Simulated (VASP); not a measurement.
A run of VASP 6.6.1 is set up as follows.

Contents of INCAR:

```
SYSTEM = Zn
ALGO = Normal ; EDIFF = 1E-6
EDIFFG = -0.01 ; ENCUT = 600
GGA = PE ; IBRION = 2
ISIF = 3 ; ISMEAR = -1
LASPH = .TRUE. ; LCHARG = .FALSE.
LREAL = .FALSE. ; LWAVE = .FALSE.
NELM = 100 ; NSW = 80
PREC = Accurate ; SIGMA = 0.1
```

The input KPOINTS:

```
k-points
0
G
  21 21 21
  0 0 0
```

File POSCAR:

```
Zn
1.0
    1.5650000000      1.5650000000      1.5650000000
   -1.5650000000      1.5650000000      1.5650000000
   -1.5650000000     -1.5650000000      1.5650000000
Zn
1
Direct
    0.0000000000      0.0000000000      0.0000000000
```

Potentials or basis: VASP PAW PBE potentials, release 64 (Zn).

Launch:

```bash
$ cat potpaw_PBE.64/Zn/POTCAR > POTCAR
$ mpirun -np 1 vasp_std > vasp.out
```

Task: Estimate the band gap on the k mesh.

Result: Zero (bands 6 and 7 overlap by 4.72 eV).

Task: Estimate the relaxed volume.

Result: 15.43 Å³/atom.

Task: Estimate the relaxed cell.

Result: a = 2.716 Å, b = 2.716 Å, c = 2.716 Å, α = 70.53°, β = 109.47°, γ = 70.53°.

Task: What does it give for the space group after relaxing (to 0.1 Å)?

Result: Im-3m (No. 229).

Final structure:
```yaml
crystal:
  lattice:
    - [1.56819, 1.56819, 1.56819]
    - [-1.56819, 1.56819, 1.56819]
    - [-1.56819, -1.56819, 1.56819]
  atoms:
    - { symbol: Zn, position: [0.00000, 0.00000, 0.00000] }
```

The PBE cell relaxation behind this took 88 s (wall time) on one MPI rank of AMD EPYC 7R43 (Zen 3). The host was shared with other jobs.
